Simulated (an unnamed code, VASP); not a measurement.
**C in VASP and in the unnamed code**

```xyz
2
Lattice="2.4562 0.0000 0.0000 -1.2281 2.1271 0.0000 0.0000 0.0000 8.5238" Properties=species:S:1:pos:R:3 pbc="T T T"
C     0.0000    1.4181    0.0000
C     1.2281    0.7090    0.0000
```

Alike in both runs: task relaxation of cell and atoms; functional LDA; k mesh 21 × 21 × 6; occupations gaussian, width 0.1 eV; no spin polarisation.

```csv
,VASP,unnamed code
version,VASP 6.6.1,unnamed code
potentials or method,"VASP PAW LDA potentials, release 64 (C), cutoff 600 eV","scalar-relativistic, plane waves, PAW"
valence electrons in the cell,8,8
```

The unnamed code gave:

* gap on the k mesh at the Fermi level, each at its own relaxed structure (eV): none
* relaxed volume (Å³/atom): 22.06
* relaxed cell length with the largest relative difference (Å): 8.525

Problem. Which values does VASP return?

Solution. gap on the k mesh at the Fermi level, each at its own relaxed structure (eV): none; relaxed volume (Å³/atom): 9.31; relaxed cell length with the largest relative difference (Å): 3.594.

LDA's correlation is that of Perdew and Zunger in VASP and of Perdew and Wang (1992) in the unnamed code. A gap of «none» marks a metal or a gap that the smearing closes. One of these differences is far larger than is usual between the two programs; its cause wasn't traced.

Noted on VASP's run: the volume moved by over 15 %.

How long it took:

|  | VASP | unnamed code |
| --- | --- | --- |
| wall time | not given | 34 s |
| run on | 1 core | 1 thread |
| processor | Intel Xeon Platinum 8259CL (Skylake/Cascade Lake) | Arm Neoverse N1 |
| launch command | `mpirun -np 1 vasp_std > vasp.out` | `dft run input.yaml --threads 1 --pin off --max-ram 3072MiB --backend cpu --events-out ev --progress --plain --runs-dir out` |

Each time is that of a single run on a host shared with other jobs, which can slow it. The unnamed code's time covers its whole relaxation, of 4 steps. The unnamed code was a development build.
